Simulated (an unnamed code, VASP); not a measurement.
# Two plane-wave programs on BiC

Contents of INCAR:

```
SYSTEM = BiC
ALGO = Normal
EDIFF = 1E-6
ENCUT = 600
GGA = PE
GGA_COMPAT = .False.
ISIF = 2
ISMEAR = 0
LASPH = .True.
LCHARG = .False.
LREAL = .False.
LWAVE = .False.
NBANDS = 16
NELM = 120
PREC = Accurate
SIGMA = 0.1
```

The input KPOINTS:

```
k-points
0
Gamma
  6 6 6
  0 0 0
```

Contents of POSCAR:

```
BiC
1.0
    3.4479211273      0.0000000000      0.0000000000
   -1.7239605637      2.9859872865      0.0000000000
    0.0000000000      0.0000000000      3.3629250267
Bi C
1 1
Direct
    0.0000000000      0.0000000000      0.0000000000
    0.6666666667      0.3333333333      0.5000000000
```

Input for the unnamed code:

```yaml
crystal:
  lattice:
    - [3.4479211273, 0.0, 0.0]
    - [-1.7239605637, 2.9859872865, 0.0]
    - [0.0, 0.0, 3.3629250267]
  atoms:
    - { symbol: Bi, position: [0.0, 0.0, 0.0] }
    - { symbol: C, position: [0.6666666667, 0.3333333333, 0.5] }
basis:
  ecutwfc: 420
kpoints:
  mp_grid: { grid: [6, 6, 6] }
hamiltonian:
  xc: pbe
scf:
  occupations: { method: gaussian, width: 0.1 }
  lower_state_search: "off"
output:
  forces: true
  stress: true
  eigenvalues: true
```

Alike in both runs: task single point; functional PBE; k mesh 6 × 6 × 6; occupations gaussian, width 0.1 eV; no spin polarisation.

|  | VASP | unnamed code |
| --- | --- | --- |
| version | VASP 6.6.1 | unnamed code |
| potentials or method | VASP PAW PBE potentials, release 64 (Bi_d, C) | scalar-relativistic, plane waves, PAW |
| plane-wave cutoff (eV) | 600 | 420 |
| valence electrons in the cell | 19 | 19 |

VASP gave:

| Quantity | Value |
| --- | --- |
| gap on the k mesh at the Fermi level (eV) | none |
| pressure (GPa) | 1.0 |
| traceless stress, the component that is largest in VASP (GPa) | -6.94 |

**Question.** What did the unnamed code give for the same quantities?

**Answer.** gap on the k mesh at the Fermi level (eV): none; pressure (GPa): 1.0; traceless stress, the component that is largest in VASP (GPa): -7.00.

A gap of «none» marks a metal or a gap that the smearing closes. With one functional, cell and mesh, what is left measures potentials, basis and numerics.

Spin-orbit coupling is off throughout.

How long it took:

- unnamed code: 1.4 s of wall time on 1 thread of an Intel Xeon 6975P-C (Granite Rapids), started by `dft run input.yaml --threads 1 --pin off --max-ram 2560MiB --backend cpu --events-out ev --progress --plain --runs-dir out`.

Each run was timed once on a shared host, so it is rough. A time includes anything else that the run computed. The unnamed code was a development build. These times show the scale of the cost.
